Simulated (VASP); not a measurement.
CaF2, 3 atoms in the cell. It takes space group Fm-3m (No. 225, cubic). Conventional cell: a = 5.351 Å, b = 5.351 Å, c = 5.351 Å, α = 90.00°, β = 90.00°, γ = 90.00°. Ca (site symmetry m-3m) has 8 F at 2.32 Å within 3.1 Å. F (site symmetry -43m) has 4 Ca at 2.32 Å and 6 F at 2.68 Å within 3.1 Å.  This cell differs from its parent crystal: volume scaled by 0.94.

```yaml
Program: VASP 6.6.1
Task: electric field gradients
Functional: PBEsol
Potentials_or_basis: VASP PAW PBE potentials, release 64 (Ca_sv, F)
Cutoff: 520 eV
k_mesh: 8 × 8 × 8
Occupations: fermi-dirac, width 0.02 eV
Spin: no spin polarisation
Dipole_correction: no
Further_INCAR_settings: ALGO = Normal; EDIFF = 1e-08; NBANDS = 19
```

Potentials or basis: VASP PAW PBE potentials, release 64 (Ca_sv, F).

The run is started by

```bash
$ cat potpaw_PBE.64/Ca_sv/POTCAR potpaw_PBE.64/F/POTCAR > POTCAR
$ mpirun -np 1 vasp_std > vasp.out
```

Hardware: 1 thread of Intel(R) Xeon(R) 6975P-C (Granite Rapids), with other jobs on the host.

Q: How long does it take, and how much memory?

A: Run time: 10 s on 1 thread of Intel(R) Xeon(R) 6975P-C (Granite Rapids), on a shared host, peak memory 0.16 GiB. Counts: scf iterations 15, k points 29.
